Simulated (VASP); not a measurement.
Here is a VASP 6.6.1 calculation.

Contents of POSCAR:

```
InSb
1.0
    0.0000000000      3.2795130081      3.2795130081
    3.2795130081      0.0000000000      3.2795130081
    3.2795130081      3.2795130081      0.0000000000
In Sb
1 1
Direct
    0.0000000000      0.0000000000      0.0000000000
    0.2500000000      0.2500000000      0.2500000000
```

Contents of INCAR.step1:

```
PREC = Accurate
ENCUT = 520
ISMEAR = -1
SIGMA = 0.02
LREAL = False
LASPH = True
NELM = 100
NBANDS = 16
GGA = PE
ALGO = Normal
EDIFF = 1E-4
LWAVE = True
LCHARG = False
```

Contents of INCAR.step2:

```
PREC = Accurate
ENCUT = 520
EDIFF = 1E-6
ISMEAR = -1
SIGMA = 0.02
LREAL = False
LASPH = True
NELM = 100
ALGO = Normal
ISIF = 2
LWAVE = False
LCHARG = False
METAGGA = R2SCAN
LMIXTAU = True
NBANDS = 16
ISTART = 1
```

Contents of KPOINTS:

```
regular mesh
0
Gamma
  6 6 6
```

Potentials or basis: VASP PAW PBE potentials, release 64 (In_d, Sb).

Run with:

```console
$ cat potpaw_PBE.64/In_d/POTCAR potpaw_PBE.64/Sb/POTCAR > POTCAR
$ cp INCAR.step1 INCAR
$ mpirun -np 1 vasp_std > vasp.out
$ cp INCAR.step2 INCAR
$ mpirun -np 1 vasp_std > vasp.out
```

Problem. Estimate the pressure.

Solution. 0.0 GPa.

Problem. Estimate the band gap on the k mesh.

Solution. 0.01 eV.

Caveat: the smearing spreads over this small gap; semilocal functionals underestimate gaps, and a narrow one can read as zero; the PAW data sets were made with another functional, which shifts forces and pressure a little; spin-orbit coupling is left out, which moves the levels of the heavy elements.

The r2SCAN single point behind this (2 atoms in its input) needed 35 s on one MPI rank of Intel Xeon 6975P-C (Granite Rapids). The host was shared, so the time is rough.
